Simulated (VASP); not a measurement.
# CrSeS in VASP: a series of runs

The runs below take CrSeS through single point, with r2SCAN.

Everything below comes from runs of VASP 6.6.1. Logs are shortened: lines on timing, memory, paths and dates and some standing lists are left out, and cuts for length are marked.

## (1) The cell of the first run

The cell holds a slab with vacuum, 3 atoms: a = 3.155 Å, b = 3.155 Å, c = 29.810 Å, α = 90.00°, β = 90.00°, γ = 120.00°.

## (2) Single point, r2SCAN

Input file POSCAR:

```
CrSeS
1.0
    3.1546771765      0.0000000000      0.0000000000
   -1.5773385883      2.7320305755      0.0000000000
    0.0000000000      0.0000000000     29.8097977360
Cr S Se
1 1 1
Direct
    0.0000000000      0.0000000000      0.3046118956
    0.3333333333      0.6666666667      0.3508381241
    0.6666666667      0.3333333333      0.2502924560
```

Input file INCAR.step1:

```
ALGO = Normal ; DIPOL = 0.5 0.5 0.302
EDIFF = 1E-5 ; ENCUT = 440
GGA = PE ; GGA_COMPAT = F
IDIPOL = 3 ; ISMEAR = -1
LASPH = T ; LCHARG = F
LDIPOL = T ; LREAL = F
LWAVE = T ; NBANDS = 19
NELM = 120 ; NELMDL = -8
PREC = Accurate ; SIGMA = 0.02
```

Input file INCAR.step2:

```
ALGO = Normal ; DIPOL = 0.5 0.5 0.302
EDIFF = 1E-6 ; ENCUT = 440
GGA_COMPAT = F ; IDIPOL = 3
ISIF = 2 ; ISMEAR = -1
ISTART = 1 ; LASPH = T
LCHARG = T ; LDIPOL = T
LELF = T ; LMIXTAU = T
LREAL = F ; LVACPOTAV = T
LVHAR = T ; LWAVE = F
METAGGA = R2SCAN ; NBANDS = 19
NELM = 120 ; PREC = Accurate
SIGMA = 0.02
```

Input file KPOINTS:

```
k-points
0
Gamma
  6 6 1
```

Potentials or basis: VASP PAW PBE potentials, release 64 (Cr_pv, S, Se).

Launch:

```console
$ cat potpaw_PBE.64/Cr_pv/POTCAR potpaw_PBE.64/S/POTCAR potpaw_PBE.64/Se/POTCAR > POTCAR
$ cp INCAR.step1 INCAR
$ mpirun -np 1 vasp_std > vasp.out
$ cp INCAR.step2 INCAR
$ mpirun -np 1 vasp_std > vasp.out
```

OUTCAR:

```text
EDIFF = 1E-6
   ENCUT = 440
   ISIF = 2
   ISMEAR = -1
   ISTART = 1
   LASPH = T
   LREAL = F
   METAGGA = R2SCAN
   NELM = 120
   PREC = Accurate

 ion  position               nearest neighbor table
   1  0.000  0.000  0.305-   2 2.28   2 2.28   2 2.28   3 2.44   3 2.44   3 2.44
   2  0.333  0.667  0.351-   1 2.28   1 2.28   1 2.28
   3  0.667  0.333  0.250-   1 2.44   1 2.44   1 2.44

  LATTYP: Found a hexagonal cell.
 ALAT       =     3.1546771765
 C/A-ratio  =     9.4493972182

  Lattice vectors:

 A1 = (   3.1546771765,   0.0000000000,   0.0000000000)
 A2 = (  -1.5773385883,   2.7320305755,   0.0000000000)
 A3 = (   0.0000000000,   0.0000000000,  29.8097977360)

Analysis of symmetry for initial positions (statically):
=====================================================================
 Subroutine PRICEL returns:
 Original cell was already a primitive cell.

 Routine SETGRP: Setting up the symmetry group for a
 hexagonal supercell.

 Subroutine GETGRP returns: Found  6 space group operations
 (whereof  6 operations were pure point group operations)
 out of a pool of 24 trial point group operations.

The static configuration has the point symmetry C_3v.

Analysis of symmetry for dynamics (positions and initial velocities):
=====================================================================
 Subroutine PRICEL returns:
 Original cell was already a primitive cell.

 Routine SETGRP: Setting up the symmetry group for a
 hexagonal supercell.

 Subroutine GETGRP returns: Found  6 space group operations
 (whereof  6 operations were pure point group operations)
 out of a pool of 24 trial point group operations.

The dynamic configuration has the point symmetry C_3v.

 Subroutine INISYM returns: Found  6 space group operations
 (whereof  6 operations are pure point group operations),
 and found     1 'primitive' translations

----------------------------------------------------------------------------------------

                                     Primitive cell

  volume of cell :     256.9209

  direct lattice vectors                    reciprocal lattice vectors
     3.154677176  0.000000000  0.000000000     0.316989646  0.183014057  0.000000000
    -1.577338588  2.732030576  0.000000000     0.000000000  0.366028114  0.000000000
     0.000000000  0.000000000 29.809797736     0.000000000  0.000000000  0.033546018
[... 69 lines left out ...]
   LREAL  =      F    real-space projection
   EDIFFG = 0.1E-04   stopping-criterion for IOM
   NSW    =      0    number of steps for IOM
   IBRION =     -1    ionic relax: 0-MD 1-quasi-New 2-CG
   NFREE  =      0    steps in history (QN), initial steepest desc. (CG)
   ISIF   =      2    stress and relaxation
   ISYM   =      2    0-nonsym 1-usesym 2-fastsym
   POTIM  = 0.5000    time-step for ionic-motion
   TEBEG  =    0.0;   TEEND  =   0.0 temperature during run
   PSTRESS=    0.0 pullay stress
   NELECT =      24.0000    total number of electrons
   NUPDOWN=      -1.0000    fix difference up-down
   EMIN   =  10.00;   EMAX   =-10.00  energy-range for DOS
   EFERMI =   0.00;   METHOD = LEGACY
   ISMEAR =    -1;   SIGMA  =   0.02  broadening in eV -4-tet -1-fermi 0-gaus
   EFERMI_NEDOS =   21; number of points for ismear=-14 and -15
   IALGO  =     38    algorithm
   IMIX   =      4    mixing-type and parameters
     AMIX     =   0.40;   BMIX     =  1.00
     AMIX_MAG =   1.60;   BMIX_MAG =  1.00
  volume/ion in A,a.u.               =      85.64       577.93
  Fermi-wavevector in a.u.,A,eV,Ry     =   0.742812  1.403711  7.507276  0.551769
  Thomas-Fermi vector in A             =   1.837779
   LORBIT       =      0    0 simple, 1 ext, 2 COOP (PROOUT), +10 PAW based schemes
   METAGGA = R2SCAN    functional components
   LHFCALC =     F    Hartree Fock is set to
   AEXX    =    0.0000 exact exchange contribution
   IVDW    =     0    specifies the selected vdW correction
   LEPSILON=     F    determine dielectric tensor
   LRPA    =     F    only Hartree local field effects (RPA)
 non-spin polarized calculation
  energy-cutoff  :      440.00
  volume of cell :      256.92
 maximum number of plane-waves:      5501
 NGX is ok and might be reduce to    24
   NGX = 11   NGY = 11   NGZ =101

 number of electron      23.9999995 magnetization

 dipolmoment           0.000000      0.000000      0.032586 electrons x Angstroem

 Free energy of the ion-electron system (eV)
  ---------------------------------------------------
  ext. energy  EPLUGINS =         0.00000000
  ---------------------------------------------------
  free energy    TOTEN  =       -38.46446675 eV

  energy without entropy =      -38.45809882  energy(sigma->0) =      -38.46128278

 E-fermi :  -2.5898     XC(G=0):  -2.5532

 val. band max:       -3.1420165623   @ k =   0.3333   0.1667   0.0000
 cond. band min:      -2.5713863868   @ k =   0.5000   0.0000   0.0000
 fundamental gap:      0.5706301755
 Fermi energy:        -2.5897978306

 k-point     1 :       0.0000    0.0000    0.0000
  band No.  band energies     occupation
      1     -48.0240      2.00000
      2     -48.0240      2.00000
      3     -47.9958      2.00000
      4     -18.7583      2.00000
      5     -17.3957      2.00000
      6      -9.0054      2.00000
[... 131 lines left out ...]
      6      -8.4011      2.00000
[... 11 lines left out ...]
     18       4.0494      0.00000
     19       5.1632      0.00000

------------------------ aborting loop because EDIFF is reached ----------------------------------------

 vacuum level on the upper side and lower side of the slab       (xc-potential included)         0.209        -0.253

  FORCE on cell =-STRESS in cart. coord.  units (eV):
  Direction    XX          YY          ZZ          XY          YZ          ZX
  --------------------------------------------------------------------------------------
  -------------------------------------------------------------------------------------
  Total       -0.0117011     -0.0117011     -0.1332771      0.0000000      0.0000000     -0.0000000
  in kB       -0.0729689     -0.0729689     -0.8311257      0.0000000      0.0000000     -0.0000000
  external PRESSURE =      -0.3256878 kB  Pullay stress =       0.0000000 kB

 VOLUME and BASIS-vectors are now :
 -----------------------------------------------------------------------------
  energy-cutoff  :      440.00
  volume of cell :      256.92
      direct lattice vectors                 reciprocal lattice vectors
     3.154677176  0.000000000  0.000000000     0.316989646  0.183014057  0.000000000
    -1.577338588  2.732030576  0.000000000     0.000000000  0.366028114  0.000000000
     0.000000000  0.000000000 29.809797736     0.000000000  0.000000000  0.033546018

 POSITION                                       TOTAL-FORCE (eV/Angst)
 -----------------------------------------------------------------------------------
      0.00000      0.00000      9.08042        -0.000000      0.000000      0.003518
     -0.00000      1.82135     10.45841         0.000000      0.000000     -0.014578
      1.57734      0.91068      7.46117        -0.000000      0.000000      0.011060
 -----------------------------------------------------------------------------------
    total drift:                               -0.000000      0.000000      0.002623

  FREE ENERGIE OF THE ION-ELECTRON SYSTEM (eV)
  ---------------------------------------------------
  free  energy   TOTEN  =       -38.4644667504 eV

  energy  without entropy=      -38.4580988183  energy(sigma->0) =      -38.46128278

 vacuum level on the upper side and lower side of the slab         2.689         2.005
```

Wall time 5.6 min (1 thread of Intel Xeon 8481C, shared host); peak memory 0.4 GiB.

Results:

- Free energy: -38.4645 eV
- Largest force: 0.015 eV/Å
- Band gap on the k mesh: zero (bands 12 and 13 overlap by 0.01 eV)
- Work function of the upper face: 5.28 eV
- Work function of the lower face: 4.59 eV

Forces on the atoms (eV/Å):
```
Cr   0.000  0.000  0.004
S    0.000  0.000 -0.015
Se   0.000  0.000  0.011
```

Caveat: the k points lie up to 0.38 Å⁻¹ apart; the PAW data sets were made with another functional, which shifts forces and pressure a little; the run has no spin polarisation. Spin polarisation is off, so any magnetic state and its effect on volume and gap are missing.

## (3) Single point, r2SCAN

POSCAR is that of step 2.

Input file INCAR.step1:

```
SYSTEM = CrSeS
  PREC = Accurate
  ENCUT = 440
  ISMEAR = -1
  SIGMA = 0.02
  LREAL = .FALSE.
  LASPH = .TRUE.
  NELM = 120
  LDIPOL = .TRUE.
  IDIPOL = 3
  DIPOL = 0.5 0.5 0.302
  NBANDS = 19
  GGA = PE
  ALGO = Normal
  EDIFF = 1E-5
  LWAVE = .TRUE.
  LCHARG = .FALSE.
  GGA_COMPAT = .FALSE.
  NELMDL = -8
```

Input file INCAR.step2:

```
SYSTEM = CrSeS
  PREC = Accurate
  ENCUT = 440
  EDIFF = 1E-6
  ISMEAR = -1
  SIGMA = 0.02
  LREAL = .FALSE.
  LASPH = .TRUE.
  NELM = 120
  ALGO = Normal
  ISIF = 2
  LWAVE = .FALSE.
  LCHARG = .TRUE.
  LDIPOL = .TRUE.
  IDIPOL = 3
  DIPOL = 0.5 0.5 0.302
  METAGGA = R2SCAN
  LMIXTAU = .TRUE.
  LELF = .TRUE.
  LVHAR = .TRUE.
  LVACPOTAV = .TRUE.
  NBANDS = 19
  ISTART = 1
  GGA_COMPAT = .FALSE.
```

Input file KPOINTS:

```
Automatic mesh
0
G
  9 9 1
  0 0 0
```

Potentials or basis: VASP PAW PBE potentials, release 64 (Cr_pv, S, Se).

Launch:

```console
$ cat potpaw_PBE.64/Cr_pv/POTCAR potpaw_PBE.64/S/POTCAR potpaw_PBE.64/Se/POTCAR > POTCAR
$ cp INCAR.step1 INCAR
$ mpirun -np 1 vasp_std > vasp.out
$ cp INCAR.step2 INCAR
$ mpirun -np 1 vasp_std > vasp.out
```

OUTCAR:

```text
SYSTEM = CrSeS
   PREC = Accurate
   ENCUT = 440
   EDIFF = 1E-6
   ISMEAR = -1
   LREAL = .FALSE.
   LASPH = .TRUE.
   NELM = 120
   ISIF = 2
   METAGGA = R2SCAN
   ISTART = 1

 ion  position               nearest neighbor table
   1  0.000  0.000  0.305-   2 2.28   2 2.28   2 2.28   3 2.44   3 2.44   3 2.44
   2  0.333  0.667  0.351-   1 2.28   1 2.28   1 2.28
   3  0.667  0.333  0.250-   1 2.44   1 2.44   1 2.44

  LATTYP: Found a hexagonal cell.
 ALAT       =     3.1546771765
 C/A-ratio  =     9.4493972182

  Lattice vectors:

 A1 = (   3.1546771765,   0.0000000000,   0.0000000000)
 A2 = (  -1.5773385883,   2.7320305755,   0.0000000000)
 A3 = (   0.0000000000,   0.0000000000,  29.8097977360)

Analysis of symmetry for initial positions (statically):
=====================================================================
 Subroutine PRICEL returns:
 Original cell was already a primitive cell.

 Routine SETGRP: Setting up the symmetry group for a
 hexagonal supercell.
[... 157 lines left out ...]

 E-fermi :  -2.6113     XC(G=0):  -2.5523

 val. band max:       -2.9411325782   @ k =   0.3333   0.2222   0.0000
 cond. band min:      -2.5773722543   @ k =   0.2222   0.2222   0.0000
 fundamental gap:      0.3637603238
 Fermi energy:        -2.6113195892

 k-point     1 :       0.0000    0.0000    0.0000
  band No.  band energies     occupation
      1     -48.0445      2.00000
      2     -48.0445      2.00000
      3     -47.9983      2.00000
      4     -18.7635      2.00000
      5     -17.3986      2.00000
      6      -9.0101      2.00000
[... 241 lines left out ...]
      6      -8.4060      2.00000
[... 11 lines left out ...]
     18       4.0453      0.00000
     19       5.1577      0.00000

------------------------ aborting loop because EDIFF is reached ----------------------------------------

 vacuum level on the upper side and lower side of the slab       (xc-potential included)         0.197        -0.262

  FORCE on cell =-STRESS in cart. coord.  units (eV):
  Direction    XX          YY          ZZ          XY          YZ          ZX
  --------------------------------------------------------------------------------------
  -------------------------------------------------------------------------------------
  Total       -0.0640327     -0.0640327     -0.1046518      0.0000000      0.0000000     -0.0000000
  in kB       -0.3993125     -0.3993125     -0.6526159      0.0000000      0.0000000     -0.0000000
  external PRESSURE =      -0.4837470 kB  Pullay stress =       0.0000000 kB

 VOLUME and BASIS-vectors are now :
 -----------------------------------------------------------------------------
  energy-cutoff  :      440.00
  volume of cell :      256.92
      direct lattice vectors                 reciprocal lattice vectors
     3.154677176  0.000000000  0.000000000     0.316989646  0.183014057  0.000000000
    -1.577338588  2.732030576  0.000000000     0.000000000  0.366028114  0.000000000
     0.000000000  0.000000000 29.809797736     0.000000000  0.000000000  0.033546018

 POSITION                                       TOTAL-FORCE (eV/Angst)
 -----------------------------------------------------------------------------------
      0.00000      0.00000      9.08042        -0.000000     -0.000000      0.012476
     -0.00000      1.82135     10.45841         0.000000     -0.000000     -0.010286
      1.57734      0.91068      7.46117        -0.000000      0.000000     -0.002189
 -----------------------------------------------------------------------------------
    total drift:                                0.000001     -0.000000      0.002740

  FREE ENERGIE OF THE ION-ELECTRON SYSTEM (eV)
  ---------------------------------------------------
  free  energy   TOTEN  =       -38.4685355594 eV

  energy  without entropy=      -38.4650753567  energy(sigma->0) =      -38.46680546

 vacuum level on the upper side and lower side of the slab         2.691         2.006
```

OSZICAR.step1:

```text
N       E                     dE             d eps       ncg     rms          rms(c)
DAV:   1     0.147207990989E+03    0.14721E+03   -0.10313E+04   568   0.826E+02
DAV:   2    -0.709832942251E+01   -0.15431E+03   -0.15179E+03   589   0.225E+02
DAV:   3    -0.210264053407E+02   -0.13928E+02   -0.13814E+02   580   0.640E+01
[... 17 lines left out ...]
DAV:  21    -0.184036464611E+02   -0.78821E-04   -0.22406E-05   474   0.218E-02    0.963E-03
DAV:  22    -0.184036622887E+02   -0.15828E-04   -0.47960E-07   321   0.445E-03    0.612E-03
DAV:  23    -0.184037163084E+02   -0.54020E-04   -0.24282E-06   412   0.833E-03    0.426E-03
DAV:  24    -0.184037268500E+02   -0.10542E-04   -0.36333E-07   312   0.412E-03    0.205E-03
DAV:  25    -0.184037357631E+02   -0.89131E-05   -0.40086E-07   354   0.237E-03
   1 F= -.18403736E+02 E0= -.18401974E+02  d E =-.352253E-02
```

It took 5.1 min on 1 thread of Intel Xeon 8481C, shared host; peak memory 0.42 GiB.

Results:

```yaml
Free_energy: -38.4685 eV
Largest_force: 0.012 eV/Å
Band_gap_on_the_k_mesh: zero (filled and empty bands touch)
Work_function_of_the_upper_face: 5.30 eV
Work_function_of_the_lower_face: 4.62 eV
```

Forces on the atoms (eV/Å):
```
Cr   0.000  0.000  0.012
S    0.000  0.000 -0.010
Se   0.000  0.000 -0.002
```

Caveat: the PAW data sets were made with another functional, which shifts forces and pressure a little; the run has no spin polarisation. Spin polarisation is off, so any magnetic state and its effect on volume and gap are missing.

The gap in the log of VASP goes by the Fermi energy; the results here count the filled bands.